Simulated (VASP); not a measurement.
Wanted: the native input for a VASP 6.6.1 run.

```
Task                   : single point
Functional             : PBEsol
Potentials or basis    : VASP PAW PBE potentials, release 64 (Sr_sv)
Cutoff                 : 500 eV
k mesh                 : 6 × 6 × 8
Occupations            : gaussian, width 0.03 eV
Spin                   : no spin polarisation
Dipole correction      : no
Further INCAR settings : ALGO = Normal; EDIFF = 1e-06; NBANDS = 11
```

The structure of Sr lies in POSCAR:

```
Sr
1.0
   10.9876299658      0.0000000000      0.0000000000
   -5.4938149829     10.5860679290      0.0000000000
    0.0000000000      0.0000000000      4.4211119100
Sr
1
Direct
    0.0000000000      0.0000000000      0.0000000000
```

This cell differs from its parent crystal: strain +0.1125 x Voigt [0, 1, 0, 0, 0, 0].

One way to write it, as run:

INCAR

```
  ALGO = Normal
  EDIFF = 1E-6
  ENCUT = 500
  GGA = PS
  GGA_COMPAT = False
  ISIF = 2
  ISMEAR = 0
  LASPH = True
  LCHARG = False
  LREAL = False
  LWAVE = False
  NBANDS = 11
  NELM = 120
  PREC = Accurate
  SIGMA = 0.03
```

KPOINTS

```
k-points
0
Gamma
  6 6 8
```

Potentials or basis: VASP PAW PBE potentials, release 64 (Sr_sv).

Launch:

```bash
$ cat potpaw_PBE.64/Sr_sv/POTCAR > POTCAR
$ mpirun -np 1 vasp_std > vasp.out
```

It gave:

```yaml
Pressure: 0.0 GPa
Band_gap_on_the_k_mesh: 0.33 eV (least direct gap 0.34 eV)
```

Caveat: the cell differs from its parent crystal (strain +0.1125 x Voigt [0, 1, 0, 0, 0, 0]); the PAW data sets were made with another functional, which shifts forces and pressure a little.

Wall time 4.7 min on 1 thread of Intel Xeon 8481C, on a shared host, peak memory 0.72 GiB.
